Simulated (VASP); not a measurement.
# CeC (F-43m) in VASP: single point with PBEsol

Aim: the single point of CeC with PBEsol.

Program: VASP 6.6.1. These are calculated values, not measurements. Logs are shortened: lines on timing, memory, paths and dates and some standing lists are left out, and cuts for length are marked.

## Step 1: The cell of the first run

Symmetry: F-43m, No. 216, cubic system. The conventional cell has a = 5.401 Å, b = 5.401 Å, c = 5.401 Å, α = 90.00°, β = 90.00°, γ = 90.00°. Within 3.1 Å of Ce (site symmetry -43m) lie 4 C at 2.34 Å. C (site symmetry -43m) has 4 Ce at 2.34 Å within 3.1 Å.

## Step 2: Single point, PBEsol (19.70 Å³/atom)

File INCAR:

```
PREC = Accurate
ENCUT = 600
EDIFF = 1E-6
ISMEAR = 0
SIGMA = 0.05
LREAL = F
LASPH = T
NELM = 200
ALGO = Normal
ISIF = 2
LWAVE = F
LCHARG = F
GGA = PS
NBANDS = 15
GGA_COMPAT = F
LMAXMIX = 6
```

File KPOINTS:

```
Automatic mesh
0
Gamma
  12 12 12
```

File POSCAR:

```
CeC
1.0
    0.0000000000      2.7007290419      2.7007290419
    2.7007290419      0.0000000000      2.7007290419
    2.7007290419      2.7007290419      0.0000000000
Ce C
1 1
Direct
    0.0000000000      0.0000000000      0.0000000000
    0.2500000000      0.2500000000      0.2500000000
```

Potentials or basis: VASP PAW PBE potentials, release 64 (Ce, C).

Command:

```bash
$ cat potpaw_PBE.64/Ce/POTCAR potpaw_PBE.64/C/POTCAR > POTCAR
$ mpirun -np 1 vasp_std > vasp.out
```

OUTCAR:

```text
PREC = Accurate
   ENCUT = 600
   EDIFF = 1E-6
   ISMEAR = 0
   LREAL = F
   LASPH = T
   NELM = 200
   ISIF = 2
   GGA = PS

 ion  position               nearest neighbor table
   1  0.000  0.000  0.000-   2 2.34   2 2.34   2 2.34   2 2.34
   2  0.250  0.250  0.250-   1 2.34   1 2.34   1 2.34   1 2.34

  LATTYP: Found a face centered cubic cell.
 ALAT       =     5.4014580838

  Lattice vectors:

 A1 = (   0.0000000000,   2.7007290419,   2.7007290419)
 A2 = (   2.7007290419,   0.0000000000,   2.7007290419)
 A3 = (   2.7007290419,   2.7007290419,   0.0000000000)

Analysis of symmetry for initial positions (statically):
=====================================================================
 Subroutine PRICEL returns:
 Original cell was already a primitive cell.

 Routine SETGRP: Setting up the symmetry group for a
 face centered cubic supercell.

 Subroutine GETGRP returns: Found 24 space group operations
 (whereof 24 operations were pure point group operations)
 out of a pool of 48 trial point group operations.

The static configuration has the point symmetry T_d .

Analysis of symmetry for dynamics (positions and initial velocities):
=====================================================================
 Subroutine PRICEL returns:
 Original cell was already a primitive cell.

 Routine SETGRP: Setting up the symmetry group for a
 face centered cubic supercell.

 Subroutine GETGRP returns: Found 24 space group operations
 (whereof 24 operations were pure point group operations)
 out of a pool of 48 trial point group operations.

The dynamic configuration has the point symmetry T_d .

 Subroutine INISYM returns: Found 24 space group operations
 (whereof 24 operations are pure point group operations),
 and found     1 'primitive' translations

----------------------------------------------------------------------------------------

                                     Primitive cell

  volume of cell :      39.3979

  direct lattice vectors                    reciprocal lattice vectors
     0.000000000  2.700729042  2.700729042    -0.185135196  0.185135196  0.185135196
     2.700729042  0.000000000  2.700729042     0.185135196 -0.185135196  0.185135196
     2.700729042  2.700729042  0.000000000     0.185135196  0.185135196 -0.185135196

  length of vectors
     3.819407639  3.819407639  3.819407639     0.320663565  0.320663565  0.320663565

  position of ions in fractional coordinates (direct lattice)
     0.000000000  0.000000000  0.000000000
     0.250000000  0.250000000  0.250000000

  ion indices of the primitive-cell ions
   primitive index   ion index
                 1           1
[... 80 lines left out ...]
   ISYM   =      2    0-nonsym 1-usesym 2-fastsym
   POTIM  = 0.5000    time-step for ionic-motion
   TEBEG  =    0.0;   TEEND  =   0.0 temperature during run
   PSTRESS=    0.0 pullay stress
   NELECT =      16.0000    total number of electrons
   NUPDOWN=      -1.0000    fix difference up-down
   EMIN   =  10.00;   EMAX   =-10.00  energy-range for DOS
   EFERMI =   0.00;   METHOD = LEGACY
   ISMEAR =     0;   SIGMA  =   0.05  broadening in eV -4-tet -1-fermi 0-gaus
   EFERMI_NEDOS =   21; number of points for ismear=-14 and -15
   IALGO  =     38    algorithm
   IMIX   =      4    mixing-type and parameters
     AMIX     =   0.40;   BMIX     =  1.00
     AMIX_MAG =   1.60;   BMIX_MAG =  1.00
  volume/ion in A,a.u.               =      19.70       132.94
  Fermi-wavevector in a.u.,A,eV,Ry     =   1.212338  2.290987 19.997354  1.469764
  Thomas-Fermi vector in A             =   2.347825
   LORBIT       =      0    0 simple, 1 ext, 2 COOP (PROOUT), +10 PAW based schemes
   GGA     = PS    functional components
   LHFCALC =     F    Hartree Fock is set to
   AEXX    =    0.0000 exact exchange contribution
   IVDW    =     0    specifies the selected vdW correction
   LEPSILON=     F    determine dielectric tensor
   LRPA    =     F    only Hartree local field effects (RPA)
 non-spin polarized calculation
 Gauss-broadening in eV      SIGMA  =   0.05
  energy-cutoff  :      600.00
  volume of cell :       39.40
 maximum number of plane-waves:      1363
   NGX = 15   NGY = 15   NGZ = 15

 number of electron      16.0000000 magnetization

 Free energy of the ion-electron system (eV)
  ---------------------------------------------------
  ext. energy  EPLUGINS =         0.00000000
  ---------------------------------------------------
  free energy    TOTEN  =       -15.84752163 eV

  energy without entropy =      -15.84747800  energy(sigma->0) =      -15.84749982

 E-fermi :   6.1639     XC(G=0): -10.5676

 val. band max:        6.1077453629   @ k =   0.5000   0.5000   0.0000
 cond. band min:       6.1790793388   @ k =   0.0000   0.0000   0.0000
 fundamental gap:      0.0713339760
 Fermi energy:         6.1638732531

 k-point     1 :       0.0000    0.0000    0.0000
  band No.  band energies     occupation
      1     -27.7223      2.00000
      2      -9.9878      2.00000
      3      -9.9878      2.00000
      4      -9.9878      2.00000
      5      -2.6079      2.00000
      6       3.9679      2.00000
      7       3.9679      2.00000
      8       3.9679      2.00000
      9       6.1791      0.66713
     10       7.0163      0.00000
     11       7.0163      0.00000
     12       7.0163      0.00000
     13       7.2153      0.00000
     14       7.2153      0.00000
[... 401 lines left out ...]
      2     -11.3511      2.00000
      3     -10.4497      2.00000
      4     -10.2270      2.00000
      5      -1.2955      2.00000
      6       4.4818      2.00000
      7       4.9226      2.00000
      8       5.4776      2.00000
      9       6.7836      0.00000
     10       6.9446      0.00000
     11       6.9450      0.00000
     12       7.0465      0.00000
     13       7.1335      0.00000
     14       7.1985      0.00000
     15       7.4311      0.00000

 [... further k-points ...]
[... 5 lines left out ...]
  --------------------------------------------------------------------------------------
  -------------------------------------------------------------------------------------
  Total        0.2717749      0.2717749      0.2717749     -0.0000000      0.0000000     -0.0000000
  in kB       11.0521513     11.0521513     11.0521513     -0.0000000      0.0000000     -0.0000000
  external PRESSURE =      11.0521513 kB  Pullay stress =       0.0000000 kB

 VOLUME and BASIS-vectors are now :
 -----------------------------------------------------------------------------
  energy-cutoff  :      600.00
  volume of cell :       39.40
      direct lattice vectors                 reciprocal lattice vectors
     0.000000000  2.700729042  2.700729042    -0.185135196  0.185135196  0.185135196
     2.700729042  0.000000000  2.700729042     0.185135196 -0.185135196  0.185135196
     2.700729042  2.700729042  0.000000000     0.185135196  0.185135196 -0.185135196

 POSITION                                       TOTAL-FORCE (eV/Angst)
 -----------------------------------------------------------------------------------
      0.00000      0.00000      0.00000        -0.000000     -0.000000     -0.000000
      1.35036      1.35036      1.35036         0.000000      0.000000      0.000000
 -----------------------------------------------------------------------------------
    total drift:                               -0.000000     -0.000000     -0.000000

  FREE ENERGIE OF THE ION-ELECTRON SYSTEM (eV)
  ---------------------------------------------------
  free  energy   TOTEN  =       -15.8475216308 eV

  energy  without entropy=      -15.8474780004  energy(sigma->0) =      -15.84749982
```

It took 70 s on 1 thread of Intel Xeon 8481C, shared host; peak memory 0.23 GiB.

Results:

- Free energy: -15.8475 eV
- Pressure: 1.1 GPa
- Band gap on the k mesh: 0.07 eV (least direct gap 0.78 eV)

Levels at points of the mesh, in eV from the valence-band top:
| k point | band 6 | band 7 | band 8 | band 9 | band 10 | band 11 |
| --- | --- | --- | --- | --- | --- | --- |
| (0.00, 0.00, 0.00) | -2.14 | -2.14 | -2.14 | 0.07 | 0.91 | 0.91 |
| (0.50, 0.00, 0.00) | -1.48 | -1.48 | -0.37 | 0.55 | 0.83 | 0.86 |
| (0.50, 0.50, 0.00) | -3.06 | 0.00 | 0.00 | 0.78 | 0.79 | 0.85 |

Caveat: the PAW data sets were made with another functional, which shifts forces and pressure a little; spin-orbit coupling is left out, which moves the levels of the heavy elements; semilocal functionals describe open f shells poorly, which spoils levels, moments and volumes.
